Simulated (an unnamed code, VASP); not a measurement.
**One calculation of TiSi6Mo, two programs**

```
Ti Si Mo
1.0
     3.37023    0.01513   -0.00154
     0.01513    3.31343    0.02808
    -0.00472    0.08622   10.04380
Ti Si Mo
1 6 1
Direct
  0.05928 0.96522 0.01729
  0.51779 0.49342 0.87968
  0.51303 0.51506 0.13752
  0.94869 0.95855 0.72600
  0.95991 0.04567 0.25359
  0.54464 0.50138 0.61010
  0.50158 0.51295 0.36915
  0.95508 0.00776 0.50665
```

Change from the starting cell: cell x1, atoms moved at random (sigma 0.15 Å) and cell strained at random (1.5 %), then relaxed without symmetry.

Alike in both runs: task relaxation of cell and atoms; functional PBE; k mesh 6 × 6 × 2; occupations gaussian, width 0.2 eV; no spin polarisation.

```csv
,VASP,unnamed code
version,VASP 6.6.1,unnamed code
potentials or method,"VASP PAW PBE potentials, release 64 (Ti_sv, Si, Mo_sv)","scalar-relativistic, plane waves, PAW"
plane-wave cutoff (eV),600,420
valence electrons in the cell,50,50
```

The unnamed code gave:

* gap on the k mesh at the Fermi level, each at its own relaxed structure (eV): none
* relaxed volume (Å³/atom): 14.17
* relaxed length of the cell vector where the two differ most in proportion (Å): 10.196

Task: Which values does VASP return?

Result: gap on the k mesh at the Fermi level, each at its own relaxed structure (eV): none; relaxed volume (Å³/atom): 14.17; relaxed length of the cell vector where the two differ most in proportion (Å): 10.199.

A gap of «none» marks a metal or a gap that the smearing closes.

How long it took:

- unnamed code: 90 s of wall time on 1 thread of an Intel Xeon at 2.7 GHz, started by `dft run input.yaml --threads 1 --pin off --max-ram 2560MiB --backend cpu --events-out ev --progress --plain --runs-dir out`.

Each run was timed once on a host shared with other jobs, which can slow it. The unnamed code's time covers its whole relaxation, of 7 steps. The unnamed code was a development build.
